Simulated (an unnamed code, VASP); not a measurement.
# One calculation of BaTiO3, two programs

```
Ba Ti O
1.0
     4.15373    0.00000    0.00000
     0.00000    4.15373    0.00000
     0.00000    0.00000    3.83434
Ba Ti O
1 1 3
Direct
  0.00000 0.00000 0.00000
  0.50000 0.50000 0.50000
  0.50000 0.50000 0.00000
  0.50000 0.00000 0.50000
  0.00000 0.50000 0.50000
```

Change from the starting cell: strain +0.040 along x and y, -0.040 along z, atoms carried along.

Alike in both runs: task single point; functional r2SCAN; k mesh 8 × 8 × 8; occupations gaussian, width 0.05 eV; no spin polarisation.

|  | VASP | unnamed code |
| --- | --- | --- |
| version | VASP 6.6.1 | unnamed code |
| potentials or method | VASP PAW PBE potentials, release 64 (Ba_sv, Ti_sv, O) | scalar-relativistic, plane waves, PAW |
| plane-wave cutoff (eV) | 520 | 500 |
| valence electrons in the cell | 40 | 40 |

The unnamed code gave:

```
gap on the k mesh at the Fermi level (eV)                     : 1.92
least direct gap on the mesh (eV)                             : 2.09
pressure (GPa)                                                : -4.8
traceless stress, the component that is largest in VASP (GPa) : 10.33
```

Question: Estimate VASP's values.

Answer: gap on the k mesh at the Fermi level (eV): 1.90; least direct gap on the mesh (eV): 2.10; pressure (GPa): -3.0; traceless stress, the component that is largest in VASP (GPa): 10.68.

VASP's potentials were made for PBE, not for r2SCAN.

Spin-orbit coupling is off throughout.

Cost of the runs:

- unnamed code: 8.7 s of wall time on 2 threads of an Arm Neoverse V2, started by `dft run input.yaml --threads 2 --pin off --max-ram 5120MiB --backend cpu --events-out ev --progress --plain --runs-dir out`.

Each run was timed once on a shared host, so it is rough. A run may also have computed things that aren't shown. The unnamed code was a development build. These times show the scale of the cost.
